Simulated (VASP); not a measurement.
Here is a VASP 6.6.1 calculation.

File POSCAR:

```
HfB
1.0
    0.0000000000      2.3100000000      2.3100000000
    2.3100000000      0.0000000000      2.3100000000
    2.3100000000      2.3100000000      0.0000000000
Hf B
1 1
Direct
    0.5078629800      0.5187682500      0.4831282300
   -0.0031129200     -0.0016010800     -0.0191869900
```

Contents of INCAR.step1:

```
PREC = Accurate ; ENCUT = 550
ISMEAR = -1 ; SIGMA = 0.05
LREAL = False ; LASPH = True
NELM = 120 ; NBANDS = 14
GGA = PE ; ALGO = Normal
EDIFF = 1E-5 ; LWAVE = True
LCHARG = False ; GGA_COMPAT = False
```

INCAR.step2

```
PREC = Accurate ; ENCUT = 550
EDIFF = 1E-6 ; ISMEAR = -1
SIGMA = 0.05 ; LREAL = False
LASPH = True ; NELM = 120
ALGO = Normal ; ISIF = 2
LWAVE = False ; LCHARG = True
METAGGA = R2SCAN ; LMIXTAU = True
IVDW = 12 ; VDW_S6 = 1.0
VDW_S8 = 0.78981345 ; VDW_A1 = 0.49484001
VDW_A2 = 5.73083694 ; LELF = True
LVHAR = True ; NBANDS = 14
ISTART = 1 ; GGA_COMPAT = False
```

The input KPOINTS:

```
Automatic mesh
0
Gamma
  8 8 8
```

Potentials or basis: VASP PAW PBE potentials, release 64 (Hf_pv, B).

Launch:

```sh
$ cat potpaw_PBE.64/Hf_pv/POTCAR potpaw_PBE.64/B/POTCAR > POTCAR
$ cp INCAR.step1 INCAR
$ mpirun -np 1 vasp_std > vasp.out
$ cp INCAR.step2 INCAR
$ mpirun -np 1 vasp_std > vasp.out
```

(1) Predict the dispersion energy per atom.

(2) Predict the band gap on the k mesh.

(3) Predict the pressure.

Results:

(1) -0.189 eV.

(2) zero (an odd number of electrons rules out a gap without spin polarisation).

(3) 27.9 GPa.

Caveat: three body term missing; the cell stands under pressure; the PAW data sets were made with another functional, which shifts forces and pressure a little; spin-orbit coupling is left out, which moves the levels of the heavy elements; an odd number of electrons without spin polarisation forces a metal; a magnetic or distorted state may lie lower.

The r2SCAN+D3(BJ) single point behind this (2 atoms in its input) needed 6.1 min of wall time on one MPI rank of Intel Xeon (Emerald Rapids). The host was shared with other jobs, which can slow a run.
